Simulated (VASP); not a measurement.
Write the native input for VASP 6.6.1 that does the following.

```yaml
Task: single point
Functional: LDA
Potentials_or_basis: VASP PAW LDA potentials, release 64 (Cs_sv, Cd, Cl)
Cutoff: 500 eV
k_mesh: 6 × 6 × 6
Occupations: gaussian, width 0.02 eV
Spin: no spin polarisation
Dipole_correction: no
Further_INCAR_settings: ALGO = Normal; EDIFF = 1e-06; NBANDS = 29
```

The structure of CsCdCl3 lies in POSCAR:

```
CsCdCl3
1.0
    5.2000000000      0.0000000000      0.0000000000
    0.0000000000      5.2000000000      0.0000000000
    0.0000000000      0.0000000000      5.2000000000
Cs Cd Cl
1 1 3
Direct
    0.0000000000      0.0000000000      0.0000000000
    0.5000000000      0.5000000000      0.5000000000
    0.0000000000      0.5000000000      0.5000000000
    0.5000000000      0.0000000000      0.5000000000
    0.5000000000      0.5000000000      0.0000000000
```

These files were run (other wordings do the same):

INCAR

```
SYSTEM = CsCdCl3
PREC = Accurate
ENCUT = 500
EDIFF = 1E-6
ISMEAR = 0
SIGMA = 0.02
LREAL = .False.
LASPH = .True.
NELM = 120
ALGO = Normal
ISIF = 2
LWAVE = .False.
LCHARG = .True.
LELF = .True.
LVHAR = .True.
NBANDS = 29
GGA_COMPAT = .False.
```

KPOINTS

```
regular mesh
0
Gamma
  6 6 6
  0 0 0
```

Potentials or basis: VASP PAW LDA potentials, release 64 (Cs_sv, Cd, Cl).

The run is started by

```bash
$ cat potpaw_LDA.64/Cs_sv/POTCAR potpaw_LDA.64/Cd/POTCAR potpaw_LDA.64/Cl/POTCAR > POTCAR
$ mpirun -np 1 vasp_std > vasp.out
```

It gave:

```
Pressure               : -1.7 GPa
Band gap on the k mesh : 1.54 eV (least direct gap 2.12 eV)
```

Caveat: spin-orbit coupling is left out, which moves the levels of the heavy elements.

Wall time 96 s on 1 thread of Intel(R) Xeon(R) Processor (Emerald Rapids), on a shared host, peak memory 0.24 GiB.
